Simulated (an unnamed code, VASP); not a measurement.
SnSe2 in VASP and in the unnamed code

The input INCAR:

```
PREC     = Accurate       # precision mode
ENCUT    = 600            # plane-wave cutoff, eV
EDIFF    = 1E-6           # SCF threshold, eV
ISMEAR   = -1             # smearing method
SIGMA    = 0.05           # smearing width, eV
LREAL    = F              # projectors in reciprocal space
LASPH    = T              # aspherical terms in the spheres
NELM     = 60             # most SCF steps
ALGO     = Normal         # electronic algorithm
ISIF     = 3              # what is computed and relaxed
LWAVE    = F              # write WAVECAR
LCHARG   = F              # write CHGCAR
GGA      = B5             # functional
ALDAX    = 1.0          
AGGAX    = 1.0          
AGGAC    = 1.0          
ALDAC    = 0.0          
IBRION   = 2              # ionic algorithm
NSW      = 60             # ionic steps
EDIFFG   = -0.01          # ionic threshold
```

The input KPOINTS:

```
regular mesh
0
Gamma
  8 8 5
```

Contents of POSCAR:

```
SnSe2
1.0
    3.8110000000      0.0000000000      0.0000000000
   -1.9055000000      3.3004228138      0.0000000000
    0.0000000000      0.0000000000      6.1360000000
Sn Se
1 2
Direct
    0.0000000000      0.0000000000      0.0000000000
    0.6666666667      0.3333333333      0.7510000000
    0.3333333333      0.6666666667      0.2490000000
```

Contents of input.yaml:

```yaml
crystal:
  lattice:
    - [3.811, 0.0, 0.0]
    - [-1.9055, 3.3004228138, 0.0]
    - [0.0, 0.0, 6.136]
  atoms:
    - { symbol: Sn, position: [0.0, 0.0, 0.0] }
    - { symbol: Se, position: [0.6666666667, 0.3333333333, 0.751] }
    - { symbol: Se, position: [0.3333333333, 0.6666666667, 0.249] }
hamiltonian:
  xc: blyp
  pseudopotentials: { kind: paw }
kpoints:
  mp_grid: { grid: [8, 8, 5] }
scf:
  occupations: { method: fermi_dirac, width: 0.05 }
output:
  forces: true
  stress: true
relax:
  f_tol: 0.01
  max_steps: 40
  cell: { stress_tol: 0.05 }
```

Alike in both runs: task relaxation of cell and atoms; functional BLYP; k mesh 8 × 8 × 5; occupations fermi-dirac, width 0.05 eV; no spin polarisation.

|  | VASP | unnamed code |
| --- | --- | --- |
| version | VASP 6.6.1 | unnamed code |
| potentials or method | VASP PAW PBE potentials, release 64 (Sn_d, Se) | unnamed-code PAW |
| plane-wave cutoff (eV) | 600 | 420 |
| valence electrons in the cell | 26 | 46 |

The unnamed code gave:

- relaxed volume (Å³/atom): 42.35
- relaxed cell length with the largest relative difference (Å): 9.262

What did VASP give for the same quantities?

Relaxed volume (Å³/atom): 38.45; relaxed cell length with the largest relative difference (Å): 8.399.

VASP's potentials were made for PBE, not for BLYP. One of these differences is far larger than is usual between the two programs; its cause wasn't traced. VASP's potentials hold 26 valence electrons a cell and the unnamed code's 46, so a difference there can come from the potentials and not from the codes.

Noted on VASP's run: the volume moved by over 15 %. Noted on the unnamed code's run: the volume moved by over 15 %; odd divisions of the mesh miss points on the zone boundary, where band edges often lie, so the gap on the mesh can be too wide; the plane-wave basis is chosen anew once the cell has moved, so the energies of steps on either side of that aren't comparable.

How long it took:

|  | VASP | unnamed code |
| --- | --- | --- |
| wall time | not given | 279 s |
| run on | 1 core | 2 threads |
| processor | Intel Xeon 8259CL | Intel Xeon at 2.5 GHz (Skylake/Cascade Lake) |
| launch command | `mpirun -np 1 vasp_std > vasp.out` | `dft run input.yaml --threads 2 --pin off --max-ram 5632MiB --backend cpu --events-out ev --progress --plain --runs-dir out` |

Each run was timed once on a host shared with other jobs, which can slow it. The unnamed code's time covers its whole relaxation, of 25 steps. The unnamed code was a development build. These times show the scale of the cost.
